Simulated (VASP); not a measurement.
# AlP (F-43m) in VASP: single point with PBE

Aim: the single point of AlP with PBE.

All numbers are computed with VASP 6.6.1; they aren't measurements. Logs are shortened: lines on timing, memory, paths and dates and some standing lists are left out, and cuts for length are marked.

## Step 1: The cell of the first run

Symmetry: F-43m, No. 216, cubic system. Conventional cell: a = 5.507 Å, b = 5.507 Å, c = 5.507 Å, α = 90.00°, β = 90.00°, γ = 90.00°. Al (site symmetry -43m) has 4 P at 2.38 Å within 3.2 Å. P (site symmetry -43m) has 4 Al at 2.38 Å within 3.2 Å.

## Step 2: Single point, PBE, non-collinear spin, zero start, spin-orbit coupling

INCAR reads:

```
  PREC = Accurate
  ENCUT = 500
  EDIFF = 1E-6
  ISMEAR = 0
  SIGMA = 0.02
  LREAL = F
  LASPH = T
  NELM = 200
  ALGO = Normal
  ISIF = 2
  LWAVE = F
  LCHARG = F
  LNONCOLLINEAR = T
  MAGMOM = 0 0 0 0 0 0 0 0 0 0 0 0
  LORBIT = 11
  LSORBIT = T
  GGA_COMPAT = F
  LORBMOM = T
  GGA = PE
  NBANDS = 30
```

KPOINTS reads:

```
regular mesh
0
Gamma
  8 6 8
```

POSCAR reads:

```
AlP
1.0
    3.8942774311      0.0000000000      0.0000000000
    0.0000000000      5.5073399588      0.0000000000
    0.0000000000      0.0000000000      3.8942774311
Al P
2 2
Direct
    0.0000000000      0.0000000000      0.0000000000
    0.5000000000      0.5000000000      0.5000000000
    0.0000000000      0.2500000000      0.5000000000
    0.5000000000      0.7500000000      0.0000000000
```

Potentials or basis: VASP PAW PBE potentials, release 64 (Al, P).

Command:

```sh
cat potpaw_PBE.64/Al/POTCAR potpaw_PBE.64/P/POTCAR > POTCAR
mpirun -np 1 vasp_ncl > vasp.out
```

OUTCAR:

```text
PREC = Accurate
   ENCUT = 500
   EDIFF = 1E-6
   ISMEAR = 0
   LREAL = F
   LASPH = T
   NELM = 200
   ISIF = 2
   LNONCOLLINEAR = T
   LORBIT = 11
   LSORBIT = T
   GGA = PE

 ion  position               nearest neighbor table
   1  0.000  0.000  0.000-   3 2.38   4 2.38   3 2.38   4 2.38
   2  0.500  0.500  0.500-   3 2.38   4 2.38   4 2.38   3 2.38
   3  0.000  0.250  0.500-   1 2.38   2 2.38   1 2.38   2 2.38
   4  0.500  0.750  0.000-   1 2.38   2 2.38   2 2.38   1 2.38

  LATTYP: Found a simple tetragonal cell.
 ALAT       =     3.8942774311
 C/A-ratio  =     1.4142135624

  Lattice vectors:

 A1 = (  -3.8942774311,   0.0000000000,   0.0000000000)
 A2 = (   0.0000000000,   0.0000000000,   3.8942774311)
 A3 = (   0.0000000000,   5.5073399588,   0.0000000000)

Analysis of symmetry for initial positions (statically):
=====================================================================
 Subroutine PRICEL returns following result:

  LATTYP: Found a face centered cubic cell.
 ALAT       =     5.5073399588
[... 12 lines left out ...]
 Subroutine GETGRP returns: Found  8 space group operations
 (whereof  8 operations were pure point group operations)
 out of a pool of 16 trial point group operations.

The static configuration has the point symmetry D_2d.

Analysis of symmetry for dynamics (positions and initial velocities):
=====================================================================
 Subroutine PRICEL returns following result:

  LATTYP: Found a face centered cubic cell.
 ALAT       =     5.5073399588
[... 12 lines left out ...]
 Subroutine GETGRP returns: Found  8 space group operations
 (whereof  8 operations were pure point group operations)
 out of a pool of 16 trial point group operations.

The dynamic configuration has the point symmetry D_2d.

Analysis of structural, dynamic, and magnetic symmetry:
=====================================================================
 Subroutine PRICEL returns following result:

  LATTYP: Found a face centered cubic cell.
 ALAT       =     5.5073399588
[... 12 lines left out ...]
 Subroutine GETGRP returns: Found  8 space group operations
 (whereof  8 operations were pure point group operations)
 out of a pool of 16 trial point group operations.

The overall configuration has the point symmetry D_2d.

 Subroutine INISYM returns: Found  8 space group operations
 (whereof  8 operations are pure point group operations),
 and found     2 'primitive' translations

----------------------------------------------------------------------------------------

                                     Primitive cell

  volume of cell :      41.7605

  direct lattice vectors                    reciprocal lattice vectors
    -1.947138716  2.753669979  1.947138716    -0.256787047  0.181575862 -0.000000000
    -0.000000000  0.000000000  3.894277431     0.000000000 -0.181575862  0.256787047
     1.947138716  2.753669979  1.947138716     0.256787047  0.181575862  0.000000000

  length of vectors
     3.894277431  3.894277431  3.894277431     0.314498618  0.314498618  0.314498618

  position of ions in fractional coordinates (direct lattice)
     0.000000000  0.000000000  0.000000000
     0.250000000  0.250000000  0.250000000

  ion indices of the primitive-cell ions
   primitive index   ion index
                 1           1
                 2           3

----------------------------------------------------------------------------------------

 KPOINTS: regular mesh

Automatic generation of k-mesh.
 Grid dimensions read from file:
 generate k-points for:    8    6    8

 Generating k-lattice:

  Cartesian coordinates                     Fractional coordinates (reciprocal lattice)
     0.032098381  0.000000000  0.000000000     0.125000000  0.000000000  0.000000000
     0.000000000  0.030262644  0.000000000     0.000000000  0.166666667  0.000000000
[... 100 lines left out ...]

 number of electron      16.0000005 magnetization      -0.0000000     -0.0000000      0.0000000

 Free energy of the ion-electron system (eV)
  ---------------------------------------------------
  ext. energy  EPLUGINS =         0.00000000
  ---------------------------------------------------
  free energy    TOTEN  =       -20.75571427 eV

  energy without entropy =      -20.75571427  energy(sigma->0) =      -20.75571427

 E-fermi :   4.5116     XC(G=0):  -9.1087

 val. band max:        4.3653655797   @ k =   0.0000   0.0000   0.0000
 cond. band min:       5.9755398055   @ k =   0.0000   0.0000   0.0000
 fundamental gap:      1.6101742258
 Fermi energy:         4.5115809503

 k-point     1 :       0.0000    0.0000    0.0000
  band No.  band energies     occupation
      1      -7.0130      1.00000
      2      -7.0130      1.00000
      3      -4.7603      1.00000
      4      -4.7603      1.00000
      5      -0.8753      1.00000
      6      -0.8753      1.00000
[... 733 lines left out ...]
     27      11.3337      0.00000
     28      11.3347      0.00000

 [... further k-points ...]

 [bands above 28 left out]

------------------------ aborting loop because EDIFF is reached ----------------------------------------

  FORCE on cell =-STRESS in cart. coord.  units (eV):
  Direction    XX          YY          ZZ          XY          YZ          ZX
  --------------------------------------------------------------------------------------
  -------------------------------------------------------------------------------------
  Total       -0.0388213     -0.0454258     -0.0388213      0.0000000      0.0000000      0.0000000
  in kB       -0.7447054     -0.8713998     -0.7447054      0.0000000      0.0000000      0.0000000
  external PRESSURE =      -0.7869369 kB  Pullay stress =       0.0000000 kB

 VOLUME and BASIS-vectors are now :
 -----------------------------------------------------------------------------
  energy-cutoff  :      500.00
  volume of cell :       83.52
      direct lattice vectors                 reciprocal lattice vectors
     3.894277431  0.000000000  0.000000000     0.256787047  0.000000000  0.000000000
     0.000000000  5.507339959  0.000000000     0.000000000  0.181575862  0.000000000
     0.000000000  0.000000000  3.894277431     0.000000000  0.000000000  0.256787047

 POSITION                                       TOTAL-FORCE (eV/Angst)
 -----------------------------------------------------------------------------------
      0.00000      0.00000      0.00000         0.000000     -0.000000      0.000000
      1.94714      2.75367      1.94714        -0.000000     -0.000000     -0.000000
      0.00000      1.37683      1.94714         0.000000      0.000000      0.000000
      1.94714      4.13050      0.00000         0.000000      0.000000     -0.000000
 -----------------------------------------------------------------------------------
    total drift:                               -0.000000      0.000000     -0.000000

  FREE ENERGIE OF THE ION-ELECTRON SYSTEM (eV)
  ---------------------------------------------------
  free  energy   TOTEN  =       -20.7557142652 eV

  energy  without entropy=      -20.7557142652  energy(sigma->0) =      -20.75571427

 orbital moment (x)

 # of ion     p       tot
 --------------------------------
  1        -0.000  -0.000
  2        -0.000  -0.000
  3         0.000   0.000
  4        -0.000  -0.000
 --------------------------------
           -0.000  -0.000

 orbital moment (y)

 # of ion     p       tot
 --------------------------------
  1         0.000   0.000
  2        -0.000  -0.000
  3         0.000   0.000
  4         0.000   0.000
 --------------------------------
            0.000   0.000

 orbital moment (z)

 # of ion     p       tot
 --------------------------------
  1         0.000   0.000
  2         0.000   0.000
  3         0.000   0.000
  4         0.000   0.000
 --------------------------------
            0.000   0.000

 Spin-Orbit-Coupling matrix elements

 Ion:    1  E_soc:     -0.0001189
 l=   1
     0.0000000    -0.0000198    -0.0000198
    -0.0000198     0.0000000    -0.0000198
    -0.0000198    -0.0000198     0.0000000
 l=   2
     0.0000000     0.0000000     0.0000000     0.0000000     0.0000000
     0.0000000     0.0000000     0.0000000     0.0000000     0.0000000
     0.0000000     0.0000000     0.0000000     0.0000000     0.0000000
     0.0000000     0.0000000     0.0000000     0.0000000     0.0000000
     0.0000000     0.0000000     0.0000000     0.0000000     0.0000000
 l=   3
     0.0000000     0.0000000     0.0000000     0.0000000     0.0000000     0.0000000     0.0000000
     0.0000000     0.0000000     0.0000000     0.0000000     0.0000000     0.0000000     0.0000000
     0.0000000     0.0000000     0.0000000     0.0000000     0.0000000     0.0000000     0.0000000
     0.0000000     0.0000000     0.0000000     0.0000000     0.0000000     0.0000000     0.0000000
[... 49 lines left out ...]
 l=   2
     0.0000000     0.0000000     0.0000000     0.0000000     0.0000000
     0.0000000     0.0000000     0.0000000     0.0000000     0.0000000
     0.0000000     0.0000000     0.0000000     0.0000000     0.0000000
     0.0000000     0.0000000     0.0000000     0.0000000     0.0000000
     0.0000000     0.0000000     0.0000000     0.0000000     0.0000000
 l=   3
     0.0000000     0.0000000     0.0000000     0.0000000     0.0000000     0.0000000     0.0000000
     0.0000000     0.0000000     0.0000000     0.0000000     0.0000000     0.0000000     0.0000000
     0.0000000     0.0000000     0.0000000     0.0000000     0.0000000     0.0000000     0.0000000
     0.0000000     0.0000000     0.0000000     0.0000000     0.0000000     0.0000000     0.0000000
     0.0000000     0.0000000     0.0000000     0.0000000     0.0000000     0.0000000     0.0000000
     0.0000000     0.0000000     0.0000000     0.0000000     0.0000000     0.0000000     0.0000000
     0.0000000     0.0000000     0.0000000     0.0000000     0.0000000     0.0000000     0.0000000

 total charge

# of ion       s       p       d       tot
------------------------------------------
    1        0.394   0.374   0.000   0.769
    2        0.394   0.374   0.000   0.769
    3        1.010   1.580   0.000   2.590
    4        1.010   1.580   0.000   2.590
--------------------------------------------------
tot          2.809   3.908   0.000   6.717

 magnetization (x)

# of ion       s       p       d       tot
------------------------------------------
    1        0.000  -0.000   0.000   0.000
    2       -0.000  -0.000   0.000  -0.000
    3       -0.000   0.000   0.000   0.000
    4       -0.000  -0.000   0.000  -0.000
--------------------------------------------------
tot          0.000  -0.000   0.000  -0.000

 magnetization (y)

# of ion       s       p       d       tot
------------------------------------------
    1       -0.000   0.000   0.000   0.000
    2       -0.000  -0.000   0.000  -0.000
    3        0.000  -0.000   0.000   0.000
    4        0.000  -0.000   0.000  -0.000
--------------------------------------------------
tot         -0.000   0.000   0.000  -0.000

 magnetization (z)

# of ion       s       p       d       tot
------------------------------------------
    1        0.000   0.000   0.000   0.000
    2       -0.000   0.000   0.000  -0.000
    3        0.000  -0.000   0.000  -0.000
    4        0.000  -0.000   0.000  -0.000
--------------------------------------------------
tot          0.000  -0.000   0.000  -0.000
```

Wall time 6.3 min (1 thread of Intel Xeon Platinum 8259CL at 2.50GHz (Skylake/Cascade Lake), shared host); peak memory 0.46 GiB.

What came out:

```yaml
Free_energy: -20.7557 eV
Pressure: -0.1 GPa
Net_moment: 0.00 μB per cell
Valence_electrons_inside_the_program's_atomic_spheres: Al 0.77; P 2.59
```

Moments on the atoms (μB; x, y, z):
```
Al  0.00 0.00 0.00
Al  0.00 0.00 0.00
P   0.00 0.00 0.00
P   0.00 0.00 0.00
```
